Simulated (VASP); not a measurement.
# CsI (Pm-3m) in VASP: further runs

Aim: see how the results for CsI move with the level of theory and the settings. Levels: HSE06, PBE0. Tasks: single point.

Program: VASP 6.6.1. These are calculated values, not measurements. Logs are shortened: lines on timing, memory, paths and dates and some standing lists are left out, and cuts for length are marked.

### Step 1. The cell of the first run

Symmetry: Pm-3m, No. 221, cubic system. Conventional cell: a = 4.666 Å, b = 4.666 Å, c = 4.666 Å, α = 90.00°, β = 90.00°, γ = 90.00°. Cs (site symmetry m-3m) has 8 I at 4.04 Å and 6 Cs at 4.67 Å within 5.3 Å. I (site symmetry m-3m) has 8 Cs at 4.04 Å and 6 I at 4.67 Å within 5.3 Å.

### Step 2. Single point, HSE06

The input, POSCAR:

```
CsI
1.0
    4.6660155488      0.0000000000      0.0000000000
    0.0000000000      4.6660155488      0.0000000000
    0.0000000000      0.0000000000      4.6660155488
Cs I
1 1
Direct
    0.0000000000      0.0000000000      0.0000000000
    0.5000000000      0.5000000000      0.5000000000
```

The input, INCAR.step1:

```
SYSTEM = CsI
PREC = Accurate
ENCUT = 400
EDIFF = 1E-5
ISMEAR = 0
SIGMA = 0.02
LREAL = .False.
LASPH = .True.
NELM = 120
ALGO = Normal
ISIF = 2
LWAVE = .True.
GGA = PE
NBANDS = 15
GGA_COMPAT = .False.
```

The input, INCAR.step2:

```
SYSTEM = CsI
PREC = Accurate
ENCUT = 400
EDIFF = 1E-6
ISMEAR = 0
SIGMA = 0.02
LREAL = .False.
LASPH = .True.
NELM = 120
ALGO = Normal
ISIF = 2
LWAVE = .False.
LCHARG = .True.
GGA = PE
LHFCALC = .True.
HFSCREEN = 0.2079
PRECFOCK = Normal
LELF = .True.
LVHAR = .True.
ISTART = 1
NBANDS = 15
GGA_COMPAT = .False.
```

The input, KPOINTS:

```
regular mesh
0
Gamma
  4 4 4
  0 0 0
```

Potentials or basis: VASP PAW PBE potentials, release 64 (Cs_sv, I).

Command:

```bash
> cat potpaw_PBE.64/Cs_sv/POTCAR potpaw_PBE.64/I/POTCAR > POTCAR
> cp INCAR.step1 INCAR
> mpirun -np 1 vasp_std > vasp.out
> cp INCAR.step2 INCAR
> mpirun -np 1 vasp_std > vasp.out
```

OUTCAR:

```text
SYSTEM = CsI
   PREC = Accurate
   ENCUT = 400
   EDIFF = 1E-6
   ISMEAR = 0
   LREAL = .False.
   LASPH = .True.
   NELM = 120
   ISIF = 2
   GGA = PE
   LHFCALC = .True.
   HFSCREEN = 0.2079
   PRECFOCK = Normal
   ISTART = 1

 ion  position               nearest neighbor table
   1  0.000  0.000  0.000-
   2  0.500  0.500  0.500-

  LATTYP: Found a simple cubic cell.
 ALAT       =     4.6660155488

  Lattice vectors:

 A1 = (   4.6660155488,   0.0000000000,   0.0000000000)
 A2 = (   0.0000000000,   4.6660155488,   0.0000000000)
 A3 = (   0.0000000000,   0.0000000000,   4.6660155488)

Analysis of symmetry for initial positions (statically):
=====================================================================
 Subroutine PRICEL returns:
 Original cell was already a primitive cell.

 Routine SETGRP: Setting up the symmetry group for a
 simple cubic supercell.

 Subroutine GETGRP returns: Found 48 space group operations
 (whereof 48 operations were pure point group operations)
 out of a pool of 48 trial point group operations.

The static configuration has the point symmetry O_h .

Analysis of symmetry for dynamics (positions and initial velocities):
=====================================================================
 Subroutine PRICEL returns:
 Original cell was already a primitive cell.

 Routine SETGRP: Setting up the symmetry group for a
 simple cubic supercell.

 Subroutine GETGRP returns: Found 48 space group operations
 (whereof 48 operations were pure point group operations)
 out of a pool of 48 trial point group operations.

The dynamic configuration has the point symmetry O_h .

 Subroutine INISYM returns: Found 48 space group operations
 (whereof 48 operations are pure point group operations),
 and found     1 'primitive' translations

----------------------------------------------------------------------------------------

                                     Primitive cell

  volume of cell :     101.5871

  direct lattice vectors                    reciprocal lattice vectors
     4.666015549  0.000000000  0.000000000     0.214315617  0.000000000  0.000000000
     0.000000000  4.666015549  0.000000000     0.000000000  0.214315617  0.000000000
     0.000000000  0.000000000  4.666015549     0.000000000  0.000000000  0.214315617

  length of vectors
     4.666015549  4.666015549  4.666015549     0.214315617  0.214315617  0.214315617

  position of ions in fractional coordinates (direct lattice)
     0.000000000  0.000000000  0.000000000
     0.500000000  0.500000000  0.500000000

  ion indices of the primitive-cell ions
   primitive index   ion index
                 1           1
                 2           2

----------------------------------------------------------------------------------------

 KPOINTS: regular mesh

Automatic generation of k-mesh.
 Grid dimensions read from file:
 generate k-points for:    4    4    4

 Generating k-lattice:

  Cartesian coordinates                     Fractional coordinates (reciprocal lattice)
     0.053578904  0.000000000  0.000000000     0.250000000  0.000000000  0.000000000
     0.000000000  0.053578904  0.000000000     0.000000000  0.250000000  0.000000000
     0.000000000  0.000000000  0.053578904     0.000000000  0.000000000  0.250000000

  Length of vectors
     0.053578904  0.053578904  0.053578904

  Shift w.r.t. Gamma in fractional coordinates (k-lattice)
     0.000000000  0.000000000  0.000000000

 Subroutine IBZKPT returns following result:
 ===========================================

 Found     10 irreducible k-points:

 Following reciprocal coordinates:
            Coordinates               Weight
  0.000000  0.000000  0.000000      1.000000
  0.250000  0.000000  0.000000      6.000000
  0.500000  0.000000  0.000000      3.000000
  0.250000  0.250000  0.000000     12.000000
  0.500000  0.250000  0.000000     12.000000
  0.500000  0.500000  0.000000      3.000000
  0.250000  0.250000  0.250000      8.000000
  0.500000  0.250000  0.250000     12.000000
  0.500000  0.500000  0.250000      6.000000
  0.500000  0.500000  0.500000      1.000000
   k-points           NKPTS =     10   k-points in BZ     NKDIM =     64   number of bands    NBANDS=     15
   number of dos      NEDOS =    301   number of ions     NIONS =      2
   total plane-waves  NPLWV =  27000
   dimension x,y,z NGX =    30 NGY =   30 NGZ =   30
   dimension x,y,z NGXF=    60 NGYF=   60 NGZF=   60
   ions per type =               1   1
   NGX,Y,Z   is equivalent  to a cutoff of  10.69, 10.69, 10.69 a.u.
   NGXF,Y,Z  is equivalent  to a cutoff of  21.38, 21.38, 21.38 a.u.
 SYSTEM =  CsI
   PREC   = accura    normal or accurate (medium, high low for compatibility)
   ISTART =      1    job   : 0-new  1-cont  2-samecut
   ICHARG =      0    charge: 1-file 2-atom 10-const
   ISPIN  =      1    spin polarized calculation?
   LNONCOLLINEAR =      F non collinear calculations
   LSORBIT =      F    spin-orbit coupling
   LASPH  =      T    aspherical Exc in radial PAW
   ENCUT  =  400.0 eV  29.40 Ry    5.42 a.u.   7.61  7.61  7.61*2*pi/ulx,y,z
   NELM   =    120;   NELMIN=  2; NELMDL=  0     # of ELM steps
   EDIFF  = 0.1E-05   stopping-criterion for ELM
   LREAL  =      F    real-space projection
   EDIFFG = 0.1E-04   stopping-criterion for IOM
   NSW    =      0    number of steps for IOM
   IBRION =     -1    ionic relax: 0-MD 1-quasi-New 2-CG
   NFREE  =      0    steps in history (QN), initial steepest desc. (CG)
   ISIF   =      2    stress and relaxation
   ISYM   =      3    0-nonsym 1-usesym 2-fastsym
   POTIM  = 0.5000    time-step for ionic-motion
   TEBEG  =    0.0;   TEEND  =   0.0 temperature during run
   PSTRESS=    0.0 pullay stress
   NELECT =      16.0000    total number of electrons
   NUPDOWN=      -1.0000    fix difference up-down
   EMIN   =  10.00;   EMAX   =-10.00  energy-range for DOS
   EFERMI =   0.00;   METHOD = LEGACY
   ISMEAR =     0;   SIGMA  =   0.02  broadening in eV -4-tet -1-fermi 0-gaus
   EFERMI_NEDOS =   21; number of points for ismear=-14 and -15
   IALGO  =     38    algorithm
   IMIX   =      1    mixing-type and parameters
     AMIX     =   0.40;   BMIX     =  1.00
     AMIX_MAG =   1.60;   BMIX_MAG =  1.00
  volume/ion in A,a.u.               =      50.79       342.77
  Fermi-wavevector in a.u.,A,eV,Ry     =   0.884101  1.670709 10.634789  0.781635
  Thomas-Fermi vector in A             =   2.004956
   LORBIT       =      0    0 simple, 1 ext, 2 COOP (PROOUT), +10 PAW based schemes
   GGA     = PE    functional components
   LHFCALC =     T    Hartree Fock is set to
   PRECFOCK=normal    Normal, Fast or Accurate (Low or Medium for compatibility)
   ENCUT4O =  -1.0   cutoff for four orbital integrals eV
   NKREDX  =     1    reduce k-point grid by
   NKREDY  =     1    reduce k-point grid by
   NKREDZ  =     1    reduce k-point grid by
   AEXX    =    0.2500 exact exchange contribution
   HFSCREEN=    0.2079 screening length (either q_TF or 0.3 A-1)
   HFSCREENC=   0.2079 screening length for correlation (either q_TF or 0.3 A-1)
   ENCUTFOCK=  -1.0 apply spherical cutoff to Coloumb kernel
   IVDW    =     0    specifies the selected vdW correction
   LEPSILON=     F    determine dielectric tensor
   LRPA    =     F    only Hartree local field effects (RPA)
 non-spin polarized calculation
 Gauss-broadening in eV      SIGMA  =   0.02
  energy-cutoff  :      400.00
  volume of cell :      101.59
 maximum number of plane-waves:      1856
  NGX = 24; NGY = 24; NGZ = 24

 number of electron      15.9999998 magnetization

 Free energy of the ion-electron system (eV)
  ---------------------------------------------------
  ext. energy  EPLUGINS =         0.00000000
  ---------------------------------------------------
  free energy    TOTEN  =        -6.30899540 eV

  energy without entropy =       -6.30899540  energy(sigma->0) =       -6.30899540

 E-fermi :  -0.1422     XC(G=0):  -6.3007

 val. band max:       -0.2530993087   @ k =   0.5000   0.5000   0.0000
 cond. band min:       4.4005771847   @ k =   0.0000   0.0000   0.0000
 fundamental gap:      4.6536764934
 Fermi energy:        -0.1422485403

 k-point     1 :       0.0000    0.0000    0.0000
  band No.  band energies     occupation
      1     -22.1902      2.00000
      2     -11.7109      2.00000
      3      -7.8887      2.00000
      4      -7.8887      2.00000
      5      -7.8887      2.00000
      6      -0.3567      2.00000
      7      -0.3567      2.00000
      8      -0.3567      2.00000
      9       4.4006      0.00000
     10       4.9822      0.00000
     11       4.9822      0.00000
     12       8.5712      0.00000
     13       8.5712      0.00000
     14       8.5712      0.00000
     15      10.9476      0.00000

 k-point     2 :       0.2500    0.0000    0.0000
  band No.  band energies     occupation
      1     -22.1800      2.00000
      2     -11.7086      2.00000
      3      -7.9545      2.00000
      4      -7.8618      2.00000
      5      -7.8618      2.00000
      6      -1.1390      2.00000
      7      -0.4112      2.00000
      8      -0.4112      2.00000
      9       5.3522      0.00000
     10       5.5006      0.00000
     11       6.1360      0.00000
     12       8.4509      0.00000
     13       8.4509      0.00000
     14       8.8447      0.00000
     15       9.0183      0.00000
[... 113 lines left out ...]
      3      -8.1511      2.00000
      4      -8.1510      2.00000
      5      -7.9556      2.00000
      6      -1.3068      2.00000
      7      -1.3068      2.00000
      8      -0.9401      2.00000
      9       6.0186      0.00000
     10       7.0508      0.00000
     11       7.1438      0.00000
     12       7.1438      0.00000
     13       9.5332      0.00000
     14       9.5332      0.00000
     15      10.4689      0.00000

 k-point    10 :       0.5000    0.5000    0.5000
  band No.  band energies     occupation
      1     -22.1334      2.00000
      2     -11.4481      2.00000
      3      -8.1014      2.00000
      4      -8.1014      2.00000
      5      -8.1014      2.00000
      6      -1.4812      2.00000
      7      -1.4812      2.00000
      8      -1.4812      2.00000
      9       7.7336      0.00000
     10       7.7336      0.00000
     11       7.7336      0.00000
     12       8.5150      0.00000
     13       8.5150      0.00000
     14       8.5150      0.00000
     15      10.5773      0.00000

------------------------ aborting loop because EDIFF is reached ----------------------------------------

  FORCE on cell =-STRESS in cart. coord.  units (eV):
  Direction    XX          YY          ZZ          XY          YZ          ZX
  --------------------------------------------------------------------------------------
  -------------------------------------------------------------------------------------
  Total       -0.1264056     -0.1264056     -0.1264056     -0.0000000      0.0000000      0.0000000
  in kB       -1.9936011     -1.9936011     -1.9936011     -0.0000000      0.0000000      0.0000000
  external PRESSURE =      -1.9936011 kB  Pullay stress =       0.0000000 kB

 VOLUME and BASIS-vectors are now :
 -----------------------------------------------------------------------------
  energy-cutoff  :      400.00
  volume of cell :      101.59
      direct lattice vectors                 reciprocal lattice vectors
     4.666015549  0.000000000  0.000000000     0.214315617  0.000000000  0.000000000
     0.000000000  4.666015549  0.000000000     0.000000000  0.214315617  0.000000000
     0.000000000  0.000000000  4.666015549     0.000000000  0.000000000  0.214315617

 POSITION                                       TOTAL-FORCE (eV/Angst)
 -----------------------------------------------------------------------------------
      0.00000      0.00000      0.00000         0.000000      0.000000      0.000000
      2.33301      2.33301      2.33301         0.000000      0.000000      0.000000
 -----------------------------------------------------------------------------------
    total drift:                                0.000003      0.000004      0.000003

  FREE ENERGIE OF THE ION-ELECTRON SYSTEM (eV)
  ---------------------------------------------------
  free  energy   TOTEN  =        -6.3089954035 eV

  energy  without entropy=       -6.3089954035  energy(sigma->0) =       -6.30899540
```

Wall time 12 min (1 thread of Oxide Virtual Turin-like, shared host); peak memory 0.25 GiB.

Results:

| Property | Result |
| --- | --- |
| Free energy | -6.3090 eV |
| Pressure | -0.2 GPa |
| Band gap on the k mesh | 4.65 eV (least direct gap 4.76 eV) |

Levels at points of the mesh, in eV from the valence-band top:
```
           k point  band 4  band 5  band 6  band 7  band 8  band 9  band 10  band 11  band 12  band 13
(0.00, 0.00, 0.00)   -7.64   -7.64   -0.10   -0.10   -0.10    4.65     5.24     5.24     8.82     8.82
(0.50, 0.00, 0.00)   -7.58   -7.58   -1.49   -0.21   -0.21    6.27     7.23     7.54     7.85     8.91
(0.50, 0.50, 0.00)   -7.95   -7.55   -0.88   -0.88    0.00    5.22     5.91     7.16     7.16    10.45
(0.50, 0.50, 0.50)   -7.85   -7.85   -1.23   -1.23   -1.23    7.99     7.99     7.99     8.77     8.77
```

Caveat: the PAW data sets were made with another functional, which shifts forces and pressure a little; spin-orbit coupling is left out, which moves the levels of the heavy elements. A k mesh can miss the band edges.

### Step 3. Single point, PBE0

POSCAR is that of step 2.

The input, INCAR.step1:

```
PREC = Accurate ; ENCUT = 400
EDIFF = 1E-5 ; ISMEAR = 0
SIGMA = 0.02 ; LREAL = F
LASPH = T ; NELM = 120
ALGO = Normal ; ISIF = 2
LWAVE = T ; LCHARG = F
GGA = PE ; NBANDS = 15
GGA_COMPAT = F
```

The input, INCAR.step2:

```
PREC = Accurate ; ENCUT = 400
EDIFF = 1E-6 ; ISMEAR = 0
SIGMA = 0.02 ; LREAL = F
LASPH = T ; NELM = 120
ALGO = Normal ; ISIF = 2
LWAVE = F ; LCHARG = F
GGA = PE ; LHFCALC = T
AEXX = 0.25 ; PRECFOCK = Normal
ISTART = 1 ; NBANDS = 15
GGA_COMPAT = F
```

The input, KPOINTS:

```
regular mesh
0
Gamma
  4 4 4
```

Potentials or basis: VASP PAW PBE potentials, release 64 (Cs_sv, I).

Command:

```bash
> cat potpaw_PBE.64/Cs_sv/POTCAR potpaw_PBE.64/I/POTCAR > POTCAR
> cp INCAR.step1 INCAR
> mpirun -np 1 vasp_std > vasp.out
> cp INCAR.step2 INCAR
> mpirun -np 1 vasp_std > vasp.out
```

OUTCAR:

```text
PREC = Accurate
   ENCUT = 400
   EDIFF = 1E-6
   ISMEAR = 0
   LREAL = F
   LASPH = T
   NELM = 120
   ISIF = 2
   GGA = PE
   LHFCALC = T
   AEXX = 0.25
   PRECFOCK = Normal
   ISTART = 1

 ion  position               nearest neighbor table
   1  0.000  0.000  0.000-
   2  0.500  0.500  0.500-

  LATTYP: Found a simple cubic cell.
 ALAT       =     4.6660155488

  Lattice vectors:

 A1 = (   4.6660155488,   0.0000000000,   0.0000000000)
 A2 = (   0.0000000000,   4.6660155488,   0.0000000000)
 A3 = (   0.0000000000,   0.0000000000,   4.6660155488)

Analysis of symmetry for initial positions (statically):
=====================================================================
 Subroutine PRICEL returns:
 Original cell was already a primitive cell.

 Routine SETGRP: Setting up the symmetry group for a
 simple cubic supercell.

 Subroutine GETGRP returns: Found 48 space group operations
 (whereof 48 operations were pure point group operations)
 out of a pool of 48 trial point group operations.

The static configuration has the point symmetry O_h .
[... 164 lines left out ...]
      2     -12.1333      2.00000
      3      -8.2895      2.00000
      4      -8.2895      2.00000
      5      -8.2895      2.00000
      6      -0.7416      2.00000
      7      -0.7416      2.00000
      8      -0.7416      2.00000
      9       4.7180      0.00000
     10       5.3228      0.00000
     11       5.3228      0.00000
     12       8.9483      0.00000
     13       8.9483      0.00000
     14       8.9483      0.00000
[... 149 lines left out ...]
      2     -11.8684      2.00000
      3      -8.5064      2.00000
      4      -8.5064      2.00000
      5      -8.5064      2.00000
      6      -1.8934      2.00000
      7      -1.8934      2.00000
      8      -1.8934      2.00000
      9       8.0810      0.00000
     10       8.0810      0.00000
     11       8.0810      0.00000
     12       8.8934      0.00000
     13       8.8934      0.00000
     14       8.8934      0.00000
     15      10.9742      0.00000

------------------------ aborting loop because EDIFF is reached ----------------------------------------

  FORCE on cell =-STRESS in cart. coord.  units (eV):
  Direction    XX          YY          ZZ          XY          YZ          ZX
  --------------------------------------------------------------------------------------
  -------------------------------------------------------------------------------------
  Total       -0.1752394     -0.1752394     -0.1752394      0.0000000      0.0000000     -0.0000000
  in kB       -2.7637814     -2.7637814     -2.7637814      0.0000000      0.0000000     -0.0000000
  external PRESSURE =      -2.7637814 kB  Pullay stress =       0.0000000 kB

 VOLUME and BASIS-vectors are now :
 -----------------------------------------------------------------------------
  energy-cutoff  :      400.00
  volume of cell :      101.59
      direct lattice vectors                 reciprocal lattice vectors
     4.666015549  0.000000000  0.000000000     0.214315617  0.000000000  0.000000000
     0.000000000  4.666015549  0.000000000     0.000000000  0.214315617  0.000000000
     0.000000000  0.000000000  4.666015549     0.000000000  0.000000000  0.214315617

 POSITION                                       TOTAL-FORCE (eV/Angst)
 -----------------------------------------------------------------------------------
      0.00000      0.00000      0.00000         0.000000      0.000000      0.000000
      2.33301      2.33301      2.33301         0.000000      0.000000      0.000000
 -----------------------------------------------------------------------------------
    total drift:                                0.000000      0.000000      0.000000

  FREE ENERGIE OF THE ION-ELECTRON SYSTEM (eV)
  ---------------------------------------------------
  free  energy   TOTEN  =        -6.8307938113 eV

  energy  without entropy=       -6.8307938113  energy(sigma->0) =       -6.83079381
```

OUTCAR.step1:

```text
PREC = Accurate
   ENCUT = 400
   EDIFF = 1E-5
   ISMEAR = 0
   LREAL = F
   LASPH = T
[... 383 lines left out ...]
 -----------------------------------------------------------------------------------
      0.00000      0.00000      0.00000         0.000000      0.000000      0.000000
      2.33301      2.33301      2.33301         0.000000      0.000000      0.000000
 -----------------------------------------------------------------------------------
    total drift:                                0.000000     -0.000000     -0.000000

  FREE ENERGIE OF THE ION-ELECTRON SYSTEM (eV)
  ---------------------------------------------------
  free  energy   TOTEN  =        -5.4407273114 eV

  energy  without entropy=       -5.4407273114  energy(sigma->0) =       -5.44072731
```

Run time: 11 min. Hardware: 1 thread of Oxide Virtual Turin-like, shared host; peak memory 0.15 GiB.

What came out:

* Free energy: -6.8308 eV
* Pressure: -0.3 GPa
* Band gap on the k mesh: 5.35 eV (least direct gap 5.46 eV)

Levels at points of the mesh, in eV from the valence-band top:
| k point | band 5 | band 6 | band 7 | band 8 | band 9 | band 10 | band 11 | band 12 |
| --- | --- | --- | --- | --- | --- | --- | --- | --- |
| (0.00, 0.00, 0.00) | -7.65 | -0.11 | -0.11 | -0.11 | 5.35 | 5.96 | 5.96 | 9.58 |
| (0.50, 0.00, 0.00) | -7.60 | -1.52 | -0.22 | -0.22 | 7.01 | 7.95 | 8.28 | 8.57 |
| (0.50, 0.50, 0.00) | -7.57 | -0.90 | -0.90 | 0.00 | 5.94 | 6.63 | 7.90 | 7.90 |
| (0.50, 0.50, 0.50) | -7.87 | -1.26 | -1.26 | -1.26 | 8.72 | 8.72 | 8.72 | 9.53 |

Caveat: the PAW data sets were made with another functional, which shifts forces and pressure a little; spin-orbit coupling is left out, which moves the levels of the heavy elements. A k mesh can miss the band edges.
